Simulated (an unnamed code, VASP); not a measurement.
## BiO5: VASP beside the unnamed code

```xyz
6
Lattice="4.0678 0.0000 0.0000 -2.0339 3.5229 0.0000 0.0000 0.0000 5.5219" Properties=species:S:1:pos:R:3 pbc="T T T"
Bi    0.0000    0.0000    2.7609
O     2.0339    1.1743    4.3954
O     0.0000    0.0000    0.0000
O     2.0339    1.1743    1.1265
O     0.0000    2.3486    1.1265
O     0.0000    2.3486    4.3954
```

Change from the starting cell: species swapped into the BaSn5 type (P6/mmm, No. 191).

Alike in both runs: task relaxation of cell and atoms; functional PBE; k mesh 5 × 5 × 3; occupations gaussian, width 0.2 eV; no spin polarisation.

```csv
,VASP,unnamed code
version,VASP 6.6.1,unnamed code
potentials or method,"VASP PAW PBE potentials, release 64 (Bi_d, O_h)","scalar-relativistic, plane waves, PAW"
plane-wave cutoff (eV),1340,420
valence electrons in the cell,45,45
```

|  | VASP | unnamed code | unnamed code less VASP |
| --- | --- | --- | --- |
| gap on the k mesh at the Fermi level, each at its own relaxed structure (eV) | none | none | - |
| relaxed volume (Å³/atom) | 14.01 | 10.93 | -3.079 |
| relaxed length of the cell vector where the two differ most in proportion (Å) | 4.362 | 5.506 | +1.1439 |

A gap of «none» marks a metal or a gap that the smearing closes. One of these differences is far larger than is usual between the two programs; its cause wasn't traced.

The k mesh is coarse, so the values compare programs but aren't converged. Spin-orbit coupling is off throughout.

How long it took:

- unnamed code: 18 s of wall time on 1 thread of an AMD EPYC 7R43 (Zen 3), started by `dft run input.yaml --threads 1 --pin off --max-ram 2560MiB --backend cpu --events-out ev --progress --plain --runs-dir out`.

Each time is that of a single run on a host shared with other jobs, which can slow it. The unnamed code's time covers its whole relaxation, of 10 steps. The unnamed code was a development build. These times show the scale of the cost.
